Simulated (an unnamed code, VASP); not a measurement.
**One calculation of NaI, two programs**

The input INCAR:

```
SYSTEM = NaI
PREC     = Accurate       ! precision mode
ENCUT    = 600            ! plane-wave cutoff, eV
EDIFF    = 1E-6           ! SCF threshold, eV
ISMEAR   = 0              ! smearing method
SIGMA    = 0.1            ! smearing width, eV
LREAL    = .False.        ! projectors in reciprocal space
LASPH    = .True.         ! aspherical terms in the spheres
NELM     = 100            ! most SCF steps
ALGO     = Normal         ! electronic algorithm
ISIF     = 3              ! what is computed and relaxed
LWAVE    = .False.        ! write WAVECAR
LCHARG   = .False.        ! write CHGCAR
GGA      = PE             ! functional
IBRION   = 2              ! ionic algorithm
NSW      = 90             ! ionic steps
EDIFFG   = -0.04          ! ionic threshold
```

The input KPOINTS:

```
Automatic mesh
0
Gamma
  6 6 6
  0 0 0
```

POSCAR

```
NaI
1.0
   -2.2489605100      3.1429208400      2.3564609600
    2.2489605100     -3.1429208400      2.3564609600
    2.2489605100      3.1429208400     -2.3564609600
Na I
1 1
Direct
    0.0746946100      0.0746946100      0.0000000000
    0.4253053900      0.9253053900      0.5000000000
```

Input for the unnamed code:

```yaml
crystal:
  lattice:
    - [-2.24896051, 3.14292084, 2.35646096]
    - [2.24896051, -3.14292084, 2.35646096]
    - [2.24896051, 3.14292084, -2.35646096]
  atoms:
    - { symbol: Na, position: [0.07469461, 0.07469461, 0.0] }
    - { symbol: I, position: [0.42530539, 0.92530539, 0.5] }
basis:
  ecutwfc: 420
kpoints:
  mp_grid: { grid: [6, 6, 6] }
hamiltonian:
  xc: pbe
scf:
  occupations: { method: gaussian, width: 0.1 }
  lower_state_search: "off"
output:
  forces: true
  stress: true
  eigenvalues: true
relax:
  adjacent_minimum: "off"
  f_tol: 0.04
  max_steps: 70
  cell: { stress_tol: 0.4 }
```

Alike in both runs: task relaxation of cell and atoms; functional PBE; k mesh 6 × 6 × 6; occupations gaussian, width 0.1 eV; no spin polarisation.

```csv
,VASP,unnamed code
version,VASP 6.6.1,unnamed code
potentials or method,"VASP PAW PBE potentials, release 64 (Na_pv, I)","scalar-relativistic, plane waves, PAW"
plane-wave cutoff (eV),600,420
valence electrons in the cell,14,26
```

The unnamed code gave:

| Quantity | Value |
| --- | --- |
| gap on the k mesh at the Fermi level, each at its own relaxed structure (eV) | 3.61 |
| relaxed volume (Å³/atom) | 34.28 |
| relaxed length of the cell vector where the two differ most in proportion (Å) | 4.596 |

**Question.** Which values does VASP return?

**Answer.** gap on the k mesh at the Fermi level, each at its own relaxed structure (eV): 3.57; relaxed volume (Å³/atom): 34.60; relaxed length of the cell vector where the two differ most in proportion (Å): 4.604.

VASP's potentials hold 14 valence electrons a cell and the unnamed code's 26, so a difference there can come from the potentials and not from the codes.

Spin-orbit coupling is off throughout.

Cost of the runs:

|  | unnamed code | VASP |
| --- | --- | --- |
| wall time | 24 s | not given |
| run on | 1 thread | 1 core |
| processor | Intel Xeon at 2.7 GHz | AMD EPYC 9R45 (Zen 5) |
| launch command | `dft run input.yaml --threads 1 --pin off --max-ram 2560MiB --backend cpu --events-out ev --progress --plain --runs-dir out` | `mpirun -np 1 vasp_std > vasp.out` |

Each time is that of a single run on a host shared with other jobs, which can slow it. The unnamed code's time covers its whole relaxation, of 5 steps. The unnamed code was a development build.
